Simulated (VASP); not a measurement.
Runs of VASP 6.6.1 on Fe. The structure is that of space group Im-3m (No. 229), or close to it. The cells are those of the table. 

```tsv
potentials or basis	cell	cutoff (eV)	second run	gap on the mesh (eV)	pressure (GPa)
VASP PAW PBE potentials, release 64 (Fe_sv)	a = 2.372 Å, angles 109.5°, 1 atom	600	valence_matched	none	(a)
VASP PAW PBE potentials, release 64 (Fe)	a = 2.388 Å, angles 109.5°, 1 atom	520	-	none	-0.5
VASP PAW PBE potentials, release 64 (Fe)	a = 2.372 Å, angles 109.5°, 1 atom	520	-	none	4.3
VASP PAW PBE potentials, release 64 (Fe)	a = 2.499 Å, angles 109.5°, 1 atom	520	-	none	-26.9
VASP PAW PBE potentials, release 64 (Fe)	a = 2.413 Å, angles 109.5°, 1 atom	520	-	none	(b)
```

Alike in all rows: task single point; level PBE; no spin polarisation; k mesh 22 × 22 × 22; smearing gaussian 0.05 eV.

Q: Estimate the missing entries.

A: (a) 1.6; (b) -8.2.

Caveats: the run has no spin polarisation.

A gap of «none» marks levels without a gap at the run's occupations.

The runs don't all hold the same shells in valence.

Cost: 5 timed runs behind this (PBE single point) took 22 to 33 s of wall time each (median 29 s), on one MPI rank of AMD EPYC 7R13 (Zen 3) or Intel Xeon Platinum 8488C (Sapphire Rapids). Launch command: `mpirun -np 1 vasp_std > vasp.out`. The hosts were shared with other jobs, which can slow a run.
